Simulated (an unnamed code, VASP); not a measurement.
**One calculation of GaP, two programs**

```
Ga P
1.0
    -0.01390    2.70614    2.73125
     2.70614   -0.01390    2.73125
     2.69224    2.69224    0.00000
Ga P
1 1
Direct
  0.99923 0.99923 0.00077
  0.25077 0.25077 0.24923
```

Change from the starting cell: strained cell.

Alike in both runs: task relaxation of the atoms; functional PBEsol; k mesh 8 × 8 × 8; occupations gaussian, width 0.02 eV; no spin polarisation.

|  | VASP | unnamed code |
| --- | --- | --- |
| version | VASP 6.6.1 | unnamed code |
| potentials or method | VASP PAW PBE potentials, release 64 (Ga_d, P), cutoff 450 eV | scalar-relativistic, plane waves, PAW |
| valence electrons in the cell | 18 | 18 |

|  | VASP | unnamed code | unnamed code less VASP |
| --- | --- | --- | --- |
| gap on the k mesh at the Fermi level, each at its own relaxed structure (eV) | 1.41 | 1.41 | -0.004 |

VASP's potentials were made for PBE, not for PBEsol, and the unnamed code warns of the same on its side. The unnamed code's warnings: stress scf threshold loose.

Cost of the runs:

|  | VASP | unnamed code |
| --- | --- | --- |
| wall time | not given | 9.5 s |
| run on | 1 core | 4 threads |
| processor | Intel Xeon 8259CL | Arm Neoverse N1 |
| launch command | `mpirun -np 1 vasp_std > vasp.out` | `dft run input.yaml --threads 4 --pin off --max-ram 10240MiB --backend cpu --events-out ev --progress --plain --runs-dir out` |

Each run was timed once on a host shared with other jobs, which can slow it. The unnamed code's time covers its whole relaxation, of 2 steps. The unnamed code was a development build.
